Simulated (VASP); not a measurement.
# H11C2NO4 in VASP: further runs, part 2 of 2

VASP 6.6.1.

## 3. Single point, r2SCAN

POSCAR reads:

```
H11C2NO4
1.0
    6.1064340000      0.0000000000      0.0000000000
    0.0000000000      6.1064340000      0.0000000000
    0.0000000000      0.0000000000      6.1064340000
O H C N
4 11 2 1
Direct
    0.1435535044      0.1563760453      0.5869546776
    0.4245522018      0.7278552425      0.3342212493
    0.1529370497      0.4608090417      1.1030005401
    0.7631295122      0.3899657312      0.5708569027
    0.1842155340      0.2402875393      0.7148034352
    0.0130354312      0.2236821032      0.5388906193
    0.3548879755      0.8571123507      0.4075864899
    0.3055465760      0.6311867122      0.2755290567
    0.2645078945      0.3585562376      1.0566068511
    0.0457550184      0.3826128310      1.1909569480
    0.6538677074      0.4672940050      0.4968529915
    0.7111024208      0.3776999801      0.7257918451
    0.4084708031      0.8485312377      0.8028744763
    0.6947590034      0.8200203261      0.7114299442
    0.5888379372      0.6964621250      0.9588902459
    0.5831554062      0.8461730693      0.8466316020
    0.6451064566      1.0353014542      0.9628369028
    0.6973628144      1.2000293461      1.0376759988
```

INCAR.step1 reads:

```
PREC     = Accurate       # precision mode
ENCUT    = 580            # plane-wave cutoff, eV
ISMEAR   = -1             # smearing method
SIGMA    = 0.05           # smearing width, eV
LREAL    = False          # projectors in reciprocal space
LASPH    = True           # aspherical terms in the spheres
NELM     = 120            # most SCF steps
NBANDS   = 39             # bands
GGA      = PE             # functional
ALGO     = Normal         # electronic algorithm
EDIFF    = 1E-5           # SCF threshold, eV
LWAVE    = True           # write WAVECAR
LCHARG   = False          # write CHGCAR
GGA_COMPAT= False
```

INCAR.step2 reads:

```
PREC     = Accurate       # precision mode
ENCUT    = 580            # plane-wave cutoff, eV
EDIFF    = 1E-6           # SCF threshold, eV
ISMEAR   = -1             # smearing method
SIGMA    = 0.05           # smearing width, eV
LREAL    = False          # projectors in reciprocal space
LASPH    = True           # aspherical terms in the spheres
NELM     = 120            # most SCF steps
ALGO     = Normal         # electronic algorithm
ISIF     = 2              # what is computed and relaxed
LWAVE    = False          # write WAVECAR
LCHARG   = False          # write CHGCAR
METAGGA  = R2SCAN         # meta-GGA
LMIXTAU  = True         
NBANDS   = 39             # bands
ISTART   = 1            
GGA_COMPAT= False
```

KPOINTS reads:

```
Automatic mesh
0
Gamma
  1 1 1
```

Potentials or basis: VASP PAW PBE potentials, release 64 (O, H, C, N).

Run with:

```bash
> cat potpaw_PBE.64/O/POTCAR potpaw_PBE.64/H/POTCAR potpaw_PBE.64/C/POTCAR potpaw_PBE.64/N/POTCAR > POTCAR
> cp INCAR.step1 INCAR
> mpirun -np 1 vasp_gam > vasp.out
> cp INCAR.step2 INCAR
> mpirun -np 1 vasp_gam > vasp.out
```

OUTCAR:

```text
PREC = Accurate
   ENCUT = 580
   EDIFF = 1E-6
   ISMEAR = -1
   LREAL = False
   LASPH = True
   NELM = 120
   ISIF = 2
   METAGGA = R2SCAN
   ISTART = 1

 ion  position               nearest neighbor table
   1  0.144  0.156  0.587-   6 0.94   5 0.97
   2  0.425  0.728  0.334-   7 1.00   8 1.00
   3  0.153  0.461  0.103-   9 0.97  10 0.97
   4  0.763  0.390  0.571-  11 0.93  12 1.00
   5  0.184  0.240  0.715-   1 0.97
   6  0.013  0.224  0.539-   1 0.94
   7  0.355  0.857  0.408-   2 1.00
   8  0.306  0.631  0.276-   2 1.00
   9  0.265  0.359  0.057-   3 0.97
  10  0.046  0.383  0.191-   3 0.97
  11  0.654  0.467  0.497-   4 0.93
  12  0.711  0.378  0.726-   4 1.00
  13  0.408  0.849  0.803-  16 1.10
  14  0.695  0.820  0.711-  16 1.08
  15  0.589  0.696  0.959-  16 1.14
  16  0.583  0.846  0.847-  14 1.08  13 1.10  15 1.14  17 1.41
  17  0.645  0.035  0.963-  18 1.15  16 1.41
  18  0.697  0.200  0.038-  17 1.15

  LATTYP: Found a simple cubic cell.
 ALAT       =     6.1064340000

  Lattice vectors:

[... 189 lines left out ...]
 cond. band min:       0.9189260577   @ k =   0.0000   0.0000   0.0000
 fundamental gap:      5.3067873436
 Fermi energy:        -3.1868100603

 k-point     1 :       0.0000    0.0000    0.0000
  band No.  band energies     occupation
      1     -24.4911      2.00000
      2     -24.0606      2.00000
      3     -23.7181      2.00000
      4     -22.9054      2.00000
      5     -21.6507      2.00000
      6     -17.5722      2.00000
[... 28 lines left out ...]
     35       6.5984      0.00000
     36       6.8223      0.00000
 [bands above 36 left out]

------------------------ aborting loop because EDIFF is reached ----------------------------------------

  FORCE on cell =-STRESS in cart. coord.  units (eV):
  Direction    XX          YY          ZZ          XY          YZ          ZX
  --------------------------------------------------------------------------------------
  -------------------------------------------------------------------------------------
  Total       -0.3187095     -0.7554641     -1.6167763     -0.1275671      0.5604622      2.2957382
  in kB       -2.2425526     -5.3157117    -11.3762079     -0.8976067      3.9436099     16.1536230
  external PRESSURE =      -6.3114907 kB  Pullay stress =       0.0000000 kB

 VOLUME and BASIS-vectors are now :
 -----------------------------------------------------------------------------
  energy-cutoff  :      580.00
  volume of cell :      227.70
      direct lattice vectors                 reciprocal lattice vectors
     6.106434000  0.000000000  0.000000000     0.163761698  0.000000000  0.000000000
     0.000000000  6.106434000  0.000000000     0.000000000  0.163761698  0.000000000
     0.000000000  0.000000000  6.106434000     0.000000000  0.000000000  0.163761698

 POSITION                                       TOTAL-FORCE (eV/Angst)
 -----------------------------------------------------------------------------------
      0.87660      0.95490      3.58420         1.610728     -0.840586      0.491113
      2.59250      4.44460      2.04090        -1.028625      0.587953      0.651833
      0.93390      2.81390      0.62897        -0.067611      0.143124     -0.006038
      4.66000      2.38130      3.48590         0.721375     -0.906548      2.278970
      1.12490      1.46730      4.36490        -0.105960     -0.033713     -0.203093
      0.07960      1.36590      3.29070        -1.461721      0.656505     -0.276003
[... 10 lines left out ...]
      3.93930      0.21557      5.87950        -0.258874     -0.117578     -0.404932
      4.25840      1.22147      0.23007         0.302144      1.167982      0.805972
 -----------------------------------------------------------------------------------
    total drift:                                0.001032     -0.001030     -0.000159

  FREE ENERGIE OF THE ION-ELECTRON SYSTEM (eV)
  ---------------------------------------------------
  free  energy   TOTEN  =      -101.7004036918 eV

  energy  without entropy=     -101.7004036917  energy(sigma->0) =     -101.70040369
```

OUTCAR.step1:

```text
PREC = Accurate
   ENCUT = 580
   ISMEAR = -1
   LREAL = False
   LASPH = True
   NELM = 120
[... 287 lines left out ...]
      0.07960      1.36590      3.29070        -1.830082      0.841072     -0.416111
[... 10 lines left out ...]
      3.93930      0.21557      5.87950        -0.409533     -0.661698     -0.608067
      4.25840      1.22147      0.23007         0.512606      1.817658      1.093763
 -----------------------------------------------------------------------------------
    total drift:                               -0.001193     -0.000211     -0.001530

  FREE ENERGIE OF THE ION-ELECTRON SYSTEM (eV)
  ---------------------------------------------------
  free  energy   TOTEN  =       -94.7285585259 eV

  energy  without entropy=      -94.7285585258  energy(sigma->0) =      -94.72855853
```

OSZICAR.step1:

```text
N       E                     dE             d eps       ncg     rms          rms(c)
DAV:   1     0.398201385892E+03    0.39820E+03   -0.25928E+04    78   0.119E+03
DAV:   2    -0.595176679071E+02   -0.45772E+03   -0.43063E+03   101   0.274E+02
DAV:   3    -0.104436972737E+03   -0.44919E+02   -0.44537E+02   100   0.939E+01
DAV:   4    -0.105266896058E+03   -0.82992E+00   -0.82791E+00    92   0.146E+01
DAV:   5    -0.105279300965E+03   -0.12405E-01   -0.12402E-01    93   0.174E+00    0.190E+01
DAV:   6    -0.955347982628E+02    0.97445E+01   -0.26953E+01    92   0.238E+01    0.834E+00
DAV:   7    -0.949127824873E+02    0.62202E+00   -0.14649E+00   100   0.569E+00    0.493E+00
DAV:   8    -0.947277134734E+02    0.18507E+00   -0.39691E-01   100   0.334E+00    0.121E+00
DAV:   9    -0.947256655993E+02    0.20479E-02   -0.32218E-02    92   0.110E+00    0.372E-01
DAV:  10    -0.947279217803E+02   -0.22562E-02   -0.10574E-02    85   0.567E-01    0.178E-01
DAV:  11    -0.947286369437E+02   -0.71516E-03   -0.18133E-03    92   0.244E-01    0.818E-02
DAV:  12    -0.947286200259E+02    0.16918E-04   -0.33092E-04    78   0.112E-01    0.271E-02
DAV:  13    -0.947285674649E+02    0.52561E-04   -0.71846E-05   100   0.569E-02    0.113E-02
DAV:  14    -0.947285585259E+02    0.89391E-05   -0.10855E-05    76   0.203E-02
   1 F= -.94728559E+02 E0= -.94728559E+02  d E =-.295760E-10
```

Wall time 1.8 min (1 thread of Intel Xeon 8481C, shared host); peak memory 0.34 GiB.

What came out:

```yaml
Free_energy: -101.7004 eV
Pressure: -0.6 GPa
Largest_force: 2.557 eV/Å
```

Forces in eV/Å, atoms in the order of the input:
```
O    1.611 -0.841  0.491
O   -1.029  0.588  0.652
O   -0.068  0.143 -0.006
O    0.721 -0.907  2.279
H   -0.106 -0.034 -0.203
H   -1.462  0.657 -0.276
H    0.452 -1.360 -0.800
H    0.562  0.826  0.293
H   -0.093 -0.185  0.375
H    0.181 -0.112 -0.348
H   -1.412  1.073 -1.133
H    0.637  0.016 -1.328
H    0.333  0.316 -0.336
H   -0.108 -0.011 -0.433
H    0.343  1.037 -0.614
C   -0.607 -2.256  0.987
C   -0.259 -0.118 -0.405
N    0.302  1.168  0.806
```

Caveat: the k points lie up to 1.03 Å⁻¹ apart, too coarse for converged energies, forces and pressures; the PAW data sets were made with another functional, which shifts forces and pressure a little.
